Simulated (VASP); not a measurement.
# ScF (Pm-3m) in VASP: a series of runs

Runs on ScF. Level: PBE. Tasks: single point.

Everything below comes from runs of VASP 6.6.1. Logs are shortened: lines on timing, memory, paths and dates and some standing lists are left out, and cuts for length are marked.

## Step 1: The cell of the first run

Symmetry: Pm-3m, No. 221, cubic system. Conventional cell: a = 3.054 Å, b = 3.054 Å, c = 3.054 Å, α = 90.00°, β = 90.00°, γ = 90.00°. Sc (site symmetry m-3m) has 8 F at 2.64 Å and 6 Sc at 3.05 Å within 3.5 Å. Within 3.5 Å of F (site symmetry m-3m) lie 8 Sc at 2.64 Å and 6 F at 3.05 Å.

The cell was built from a structure type or drawn by symmetry, and may not be a known phase.

## Step 2: Single point, PBE

Input file INCAR:

```
  PREC = Accurate
  ENCUT = 600
  EDIFF = 1E-6
  ISMEAR = 0
  SIGMA = 0.2
  LREAL = F
  LASPH = T
  NELM = 120
  ALGO = Normal
  ISIF = 2
  LWAVE = F
  LCHARG = F
  GGA = PE
  NBANDS = 16
  GGA_COMPAT = F
```

Input file KPOINTS:

```
regular mesh
0
Gamma
  6 6 6
```

Input file POSCAR:

```
ScF
1.0
    3.0536131763      0.0000000000      0.0000000000
    0.0000000000      3.0536131763      0.0000000000
    0.0000000000      0.0000000000      3.0536131763
Sc F
1 1
Direct
    0.5000000000      0.5000000000      0.5000000000
    0.0000000000      0.0000000000      0.0000000000
```

Potentials or basis: VASP PAW PBE potentials, release 64 (Sc_sv, F).

Command:

```console
$ cat potpaw_PBE.64/Sc_sv/POTCAR potpaw_PBE.64/F/POTCAR > POTCAR
$ mpirun -np 1 vasp_std > vasp.out
```

OUTCAR:

```text
PREC = Accurate
   ENCUT = 600
   EDIFF = 1E-6
   ISMEAR = 0
   LREAL = F
   LASPH = T
   NELM = 120
   ISIF = 2
   GGA = PE

 ion  position               nearest neighbor table
   1  0.500  0.500  0.500-   2 2.64   2 2.64   2 2.64   2 2.64   2 2.64   2 2.64   2 2.64   2 2.64

   2  0.000  0.000  0.000-   1 2.64   1 2.64   1 2.64   1 2.64   1 2.64   1 2.64   1 2.64   1 2.64

  LATTYP: Found a simple cubic cell.
 ALAT       =     3.0536131763

  Lattice vectors:

 A1 = (   3.0536131763,   0.0000000000,   0.0000000000)
 A2 = (   0.0000000000,   3.0536131763,   0.0000000000)
 A3 = (   0.0000000000,   0.0000000000,   3.0536131763)

Analysis of symmetry for initial positions (statically):
=====================================================================
 Subroutine PRICEL returns:
 Original cell was already a primitive cell.

 Routine SETGRP: Setting up the symmetry group for a
 simple cubic supercell.

 Subroutine GETGRP returns: Found 48 space group operations
 (whereof 48 operations were pure point group operations)
 out of a pool of 48 trial point group operations.

The static configuration has the point symmetry O_h .

Analysis of symmetry for dynamics (positions and initial velocities):
=====================================================================
 Subroutine PRICEL returns:
 Original cell was already a primitive cell.

 Routine SETGRP: Setting up the symmetry group for a
 simple cubic supercell.

 Subroutine GETGRP returns: Found 48 space group operations
 (whereof 48 operations were pure point group operations)
 out of a pool of 48 trial point group operations.

The dynamic configuration has the point symmetry O_h .

 Subroutine INISYM returns: Found 48 space group operations
 (whereof 48 operations are pure point group operations),
 and found     1 'primitive' translations

----------------------------------------------------------------------------------------

                                     Primitive cell

  volume of cell :      28.4736

  direct lattice vectors                    reciprocal lattice vectors
     3.053613176  0.000000000  0.000000000     0.327480903  0.000000000  0.000000000
     0.000000000  3.053613176  0.000000000     0.000000000  0.327480903  0.000000000
     0.000000000  0.000000000  3.053613176     0.000000000  0.000000000  0.327480903

  length of vectors
     3.053613176  3.053613176  3.053613176     0.327480903  0.327480903  0.327480903

  position of ions in fractional coordinates (direct lattice)
     0.500000000  0.500000000  0.500000000
     0.000000000  0.000000000  0.000000000

  ion indices of the primitive-cell ions
   primitive index   ion index
                 1           1
                 2           2

----------------------------------------------------------------------------------------

 KPOINTS: regular mesh

Automatic generation of k-mesh.
 Grid dimensions read from file:
 generate k-points for:    6    6    6

 Generating k-lattice:

  Cartesian coordinates                     Fractional coordinates (reciprocal lattice)
     0.054580150  0.000000000  0.000000000     0.166666667  0.000000000  0.000000000
     0.000000000  0.054580150  0.000000000     0.000000000  0.166666667  0.000000000
     0.000000000  0.000000000  0.054580150     0.000000000  0.000000000  0.166666667

  Length of vectors
     0.054580150  0.054580150  0.054580150

  Shift w.r.t. Gamma in fractional coordinates (k-lattice)
     0.000000000  0.000000000  0.000000000

 Subroutine IBZKPT returns following result:
 ===========================================

 Found     20 irreducible k-points:

 Following reciprocal coordinates:
            Coordinates               Weight
  0.000000  0.000000  0.000000      1.000000
  0.166667  0.000000  0.000000      6.000000
  0.333333  0.000000  0.000000      6.000000
  0.500000  0.000000  0.000000      3.000000
  0.166667  0.166667  0.000000     12.000000
  0.333333  0.166667  0.000000     24.000000
[... 12 lines left out ...]
  0.500000  0.500000  0.333333      6.000000
  0.500000  0.500000  0.500000      1.000000
   k-points           NKPTS =     20   k-points in BZ     NKDIM =     20   number of bands    NBANDS=     16
   number of dos      NEDOS =    301   number of ions     NIONS =      2
   total plane-waves  NPLWV =  13824
   dimension x,y,z NGX =    24 NGY =   24 NGZ =   24
   dimension x,y,z NGXF=    48 NGYF=   48 NGZF=   48
   ions per type =               1   1
   NGX,Y,Z   is equivalent  to a cutoff of  13.07, 13.07, 13.07 a.u.
   NGXF,Y,Z  is equivalent  to a cutoff of  26.13, 26.13, 26.13 a.u.
 SYSTEM =  unknown system
   PREC   = accura    normal or accurate (medium, high low for compatibility)
   ISTART =      0    job   : 0-new  1-cont  2-samecut
   ICHARG =      2    charge: 1-file 2-atom 10-const
   ISPIN  =      1    spin polarized calculation?
   LNONCOLLINEAR =      F non collinear calculations
   LSORBIT =      F    spin-orbit coupling
   LASPH  =      T    aspherical Exc in radial PAW
   ENCUT  =  600.0 eV  44.10 Ry    6.64 a.u.   6.10  6.10  6.10*2*pi/ulx,y,z
   NELM   =    120;   NELMIN=  2; NELMDL= -5     # of ELM steps
   EDIFF  = 0.1E-05   stopping-criterion for ELM
   LREAL  =      F    real-space projection
[... 7 lines left out ...]
   TEBEG  =    0.0;   TEEND  =   0.0 temperature during run
   PSTRESS=    0.0 pullay stress
   NELECT =      18.0000    total number of electrons
   NUPDOWN=      -1.0000    fix difference up-down
   EMIN   =  10.00;   EMAX   =-10.00  energy-range for DOS
   EFERMI =   0.00;   METHOD = LEGACY
   ISMEAR =     0;   SIGMA  =   0.20  broadening in eV -4-tet -1-fermi 0-gaus
   EFERMI_NEDOS =   21; number of points for ismear=-14 and -15
   IALGO  =     38    algorithm
   IMIX   =      4    mixing-type and parameters
     AMIX     =   0.40;   BMIX     =  1.00
     AMIX_MAG =   1.60;   BMIX_MAG =  1.00
  volume/ion in A,a.u.               =      14.24        96.07
  Fermi-wavevector in a.u.,A,eV,Ry     =   1.405028  2.655118 26.859311  1.974104
  Thomas-Fermi vector in A             =   2.527530
   LORBIT       =      0    0 simple, 1 ext, 2 COOP (PROOUT), +10 PAW based schemes
   GGA     = PE    functional components
   LHFCALC =     F    Hartree Fock is set to
   AEXX    =    0.0000 exact exchange contribution
   IVDW    =     0    specifies the selected vdW correction
   LEPSILON=     F    determine dielectric tensor
   LRPA    =     F    only Hartree local field effects (RPA)
 non-spin polarized calculation
 Gauss-broadening in eV      SIGMA  =   0.20
  energy-cutoff  :      600.00
  volume of cell :       28.47
 maximum number of plane-waves:       976
   NGX = 13   NGY = 13   NGZ = 13

 number of electron      18.0000019 magnetization

 Free energy of the ion-electron system (eV)
  ---------------------------------------------------
  ext. energy  EPLUGINS =         0.00000000
  ---------------------------------------------------
  free energy    TOTEN  =       -10.93371638 eV

  energy without entropy =      -10.86710478  energy(sigma->0) =      -10.90041058

 E-fermi :   6.2272     XC(G=0): -10.6159

 val. band max:        6.2169944642   @ k =   0.5000   0.5000   0.1667
 cond. band min:       6.2392371230   @ k =   0.5000   0.1667   0.1667
 fundamental gap:      0.0222426588
 Fermi energy:         6.2272022623

 k-point     1 :       0.0000    0.0000    0.0000
  band No.  band energies     occupation
      1     -43.8153      2.00000
      2     -22.3058      2.00000
      3     -22.3058      2.00000
      4     -22.3058      2.00000
      5     -20.2923      2.00000
      6      -1.2395      2.00000
[... 8 lines left out ...]
     15      19.4907      0.00000
     16      19.4907      0.00000

 k-point     2 :       0.1667    0.0000    0.0000
  band No.  band energies     occupation
      1     -43.8030      2.00000
      2     -22.4704      2.00000
      3     -22.2954      2.00000
      4     -22.2954      2.00000
      5     -20.1838      2.00000
      6      -1.8121      2.00000
[... 8 lines left out ...]
     15      17.0270      0.00000
     16      18.7584      0.00000

 k-point     3 :       0.3333    0.0000    0.0000
  band No.  band energies     occupation
      1     -43.7784      2.00000
      2     -22.7646      2.00000
      3     -22.2746      2.00000
      4     -22.2746      2.00000
      5     -19.9964      2.00000
      6      -2.7008      2.00000
[... 8 lines left out ...]
     15      14.0469      0.00000
     16      17.3681      0.00000

 k-point     4 :       0.5000    0.0000    0.0000
  band No.  band energies     occupation
      1     -43.7660      2.00000
      2     -22.8995      2.00000
      3     -22.2642      2.00000
      4     -22.2641      2.00000
      5     -19.9123      2.00000
      6      -3.0732      2.00000
[... 8 lines left out ...]
     15      12.1344      0.00000
     16      16.7080      0.00000

 k-point     5 :       0.1667    0.1667    0.0000
  band No.  band energies     occupation
      1     -43.7909      2.00000
      2     -22.4884      2.00000
      3     -22.4011      2.00000
      4     -22.2854      2.00000
      5     -20.1153      2.00000
      6      -1.9102      2.00000
[... 8 lines left out ...]
     15      16.8826      0.00000
     16      17.5511      0.00000

 k-point     6 :       0.3333    0.1667    0.0000
  band No.  band energies     occupation
      1     -43.7666      2.00000
      2     -22.7240      2.00000
      3     -22.3902      2.00000
      4     -22.2653      2.00000
      5     -19.9958      2.00000
      6      -2.5606      2.00000
[... 8 lines left out ...]
     15      14.2577      0.00000
     16      17.5158      0.00000
[... 191 lines left out ...]
 k-point    17 :       0.3333    0.3333    0.3333
  band No.  band energies     occupation
      1     -43.7088      2.00000
      2     -22.5865      2.00000
      3     -22.5444      2.00000
      4     -22.5444      2.00000
      5     -19.9677      2.00000
      6      -2.2140      2.00000
[... 8 lines left out ...]
     15      14.8102      0.00000
     16      14.8102      0.00000

 k-point    18 :       0.5000    0.3333    0.3333
  band No.  band energies     occupation
      1     -43.6973      2.00000
      2     -22.6589      2.00000
      3     -22.5413      2.00000
      4     -22.5297      2.00000
      5     -19.9572      2.00000
      6      -2.4821      2.00000
[... 8 lines left out ...]
     15      11.9886      0.00000
     16      14.9572      0.00000

 k-point    19 :       0.5000    0.5000    0.3333
  band No.  band energies     occupation
      1     -43.6860      2.00000
      2     -22.6321      2.00000
      3     -22.6321      2.00000
      4     -22.5211      2.00000
      5     -19.9404      2.00000
      6      -2.4879      2.00000
[... 8 lines left out ...]
     15      12.1937      0.00000
     16      13.2533      0.00000

 k-point    20 :       0.5000    0.5000    0.5000
  band No.  band energies     occupation
      1     -43.6748      2.00000
      2     -22.6160      2.00000
      3     -22.6160      2.00000
      4     -22.6160      2.00000
      5     -19.9055      2.00000
      6      -2.5575      2.00000
[... 8 lines left out ...]
     15      12.1518      0.00000
     16      12.1518      0.00000

------------------------ aborting loop because EDIFF is reached ----------------------------------------

  FORCE on cell =-STRESS in cart. coord.  units (eV):
  Direction    XX          YY          ZZ          XY          YZ          ZX
  --------------------------------------------------------------------------------------
  -------------------------------------------------------------------------------------
  Total       -0.0389133     -0.0389133     -0.0389133      0.0000000      0.0000000      0.0000000
  in kB       -2.1896098     -2.1896098     -2.1896098      0.0000000      0.0000000      0.0000000
  external PRESSURE =      -2.1896098 kB  Pullay stress =       0.0000000 kB

 VOLUME and BASIS-vectors are now :
 -----------------------------------------------------------------------------
  energy-cutoff  :      600.00
  volume of cell :       28.47
      direct lattice vectors                 reciprocal lattice vectors
     3.053613176  0.000000000  0.000000000     0.327480903  0.000000000  0.000000000
     0.000000000  3.053613176  0.000000000     0.000000000  0.327480903  0.000000000
     0.000000000  0.000000000  3.053613176     0.000000000  0.000000000  0.327480903

 POSITION                                       TOTAL-FORCE (eV/Angst)
 -----------------------------------------------------------------------------------
      1.52681      1.52681      1.52681         0.000000      0.000000      0.000000
      0.00000      0.00000      0.00000         0.000000      0.000000      0.000000
 -----------------------------------------------------------------------------------
    total drift:                                0.000000      0.000000     -0.000000

  FREE ENERGIE OF THE ION-ELECTRON SYSTEM (eV)
  ---------------------------------------------------
  free  energy   TOTEN  =       -10.9337163753 eV

  energy  without entropy=      -10.8671047802  energy(sigma->0) =      -10.90041058
```

It took 9.1 s on 1 thread of Intel Xeon Platinum 8488C (Sapphire Rapids), shared host; peak memory 0.14 GiB.

Results:

```yaml
Free_energy: -10.9337 eV
Pressure: -0.2 GPa
Band_gap_on_the_k_mesh: zero (bands 9 and 10 overlap by 2.67 eV)
```

## Step 3: Single point, PBE

This run uses another cell than the first one, of 14.28 Å³/atom.

Input file INCAR:

```
PREC = Accurate
ENCUT = 600
EDIFF = 1E-6
ISMEAR = 0
SIGMA = 0.2
LREAL = F
LASPH = T
NELM = 120
ALGO = Normal
ISIF = 2
LWAVE = F
LCHARG = T
GGA = PE
LELF = T
LVHAR = T
NBANDS = 16
GGA_COMPAT = F
```

Input file KPOINTS:

```
Automatic mesh
0
Gamma
  6 6 6
```

Input file POSCAR:

```
ScF
1.0
    3.0565074977      0.0000000000      0.0000000000
    0.0000000000      3.0565074977      0.0000000000
    0.0000000000      0.0000000000      3.0565074977
Sc F
1 1
Direct
    0.0000000000      0.0000000000      0.0000000000
    0.5000000000      0.5000000000      0.5000000000
```

Potentials or basis: VASP PAW PBE potentials, release 64 (Sc_sv, F).

Command:

```console
$ cat potpaw_PBE.64/Sc_sv/POTCAR potpaw_PBE.64/F/POTCAR > POTCAR
$ mpirun -np 1 vasp_std > vasp.out
```

OUTCAR:

```text
PREC = Accurate
   ENCUT = 600
   EDIFF = 1E-6
   ISMEAR = 0
   LREAL = F
   LASPH = T
   NELM = 120
   ISIF = 2
   GGA = PE

 ion  position               nearest neighbor table
   1  0.000  0.000  0.000-   2 2.65   2 2.65   2 2.65   2 2.65   2 2.65   2 2.65   2 2.65   2 2.65

   2  0.500  0.500  0.500-   1 2.65   1 2.65   1 2.65   1 2.65   1 2.65   1 2.65   1 2.65   1 2.65

  LATTYP: Found a simple cubic cell.
 ALAT       =     3.0565074977

  Lattice vectors:

 A1 = (   3.0565074977,   0.0000000000,   0.0000000000)
 A2 = (   0.0000000000,   3.0565074977,   0.0000000000)
 A3 = (   0.0000000000,   0.0000000000,   3.0565074977)

Analysis of symmetry for initial positions (statically):
=====================================================================
 Subroutine PRICEL returns:
 Original cell was already a primitive cell.

 Routine SETGRP: Setting up the symmetry group for a
 simple cubic supercell.

 Subroutine GETGRP returns: Found 48 space group operations
 (whereof 48 operations were pure point group operations)
 out of a pool of 48 trial point group operations.

[... 153 lines left out ...]
  free energy    TOTEN  =       -10.93370959 eV

  energy without entropy =      -10.86668747  energy(sigma->0) =      -10.90019853

 E-fermi :   6.1990     XC(G=0): -10.6025

 val. band max:        6.1893132420   @ k =   0.5000   0.5000   0.1667
 cond. band min:       6.2128609468   @ k =   0.5000   0.1667   0.1667
 fundamental gap:      0.0235477048
 Fermi energy:         6.1990044524

 k-point     1 :       0.0000    0.0000    0.0000
  band No.  band energies     occupation
      1     -43.8476      2.00000
      2     -22.3393      2.00000
      3     -22.3393      2.00000
      4     -22.3393      2.00000
      5     -20.2970      2.00000
      6      -1.2485      2.00000
[... 357 lines left out ...]
      3     -22.6468      2.00000
      4     -22.6468      2.00000
      5     -19.9130      2.00000
      6      -2.5607      2.00000
[... 8 lines left out ...]
     15      12.1086      0.00000
     16      12.1086      0.00000

------------------------ aborting loop because EDIFF is reached ----------------------------------------

  FORCE on cell =-STRESS in cart. coord.  units (eV):
  Direction    XX          YY          ZZ          XY          YZ          ZX
  --------------------------------------------------------------------------------------
  -------------------------------------------------------------------------------------
  Total       -0.0634063     -0.0634063     -0.0634063     -0.0000000     -0.0000000      0.0000000
  in kB       -3.5576757     -3.5576757     -3.5576757     -0.0000000     -0.0000000      0.0000000
  external PRESSURE =      -3.5576757 kB  Pullay stress =       0.0000000 kB

 VOLUME and BASIS-vectors are now :
 -----------------------------------------------------------------------------
  energy-cutoff  :      600.00
  volume of cell :       28.55
      direct lattice vectors                 reciprocal lattice vectors
     3.056507498  0.000000000  0.000000000     0.327170799  0.000000000  0.000000000
     0.000000000  3.056507498  0.000000000     0.000000000  0.327170799  0.000000000
     0.000000000  0.000000000  3.056507498     0.000000000  0.000000000  0.327170799

 POSITION                                       TOTAL-FORCE (eV/Angst)
 -----------------------------------------------------------------------------------
      0.00000      0.00000      0.00000         0.000000      0.000000      0.000000
      1.52825      1.52825      1.52825         0.000000      0.000000      0.000000
 -----------------------------------------------------------------------------------
    total drift:                                0.000000      0.000000     -0.000000

  FREE ENERGIE OF THE ION-ELECTRON SYSTEM (eV)
  ---------------------------------------------------
  free  energy   TOTEN  =       -10.9337095938 eV

  energy  without entropy=      -10.8666874666  energy(sigma->0) =      -10.90019853
```

stdout:

```text
POSCAR found type information on POSCAR ScF
 POSCAR found :  2 types and       2 ions
 scaLAPACK will be used
 LDA part: xc-table for (Slater+PW92), standard interpolation
 POSCAR, INCAR and KPOINTS ok, starting setup
 FFT: planning ... GRIDC
 FFT: planning ... GRID_SOFT
 FFT: planning ... GRID
 WAVECAR not read
 entering main loop
```

Wall time 8.7 s (1 thread of Intel Xeon Platinum 8488C (Sapphire Rapids), shared host); peak memory 0.14 GiB.

Results:

```
Free energy            : -10.9337 eV
Pressure               : -0.4 GPa
Band gap on the k mesh : zero (bands 9 and 10 overlap by 2.65 eV)
```
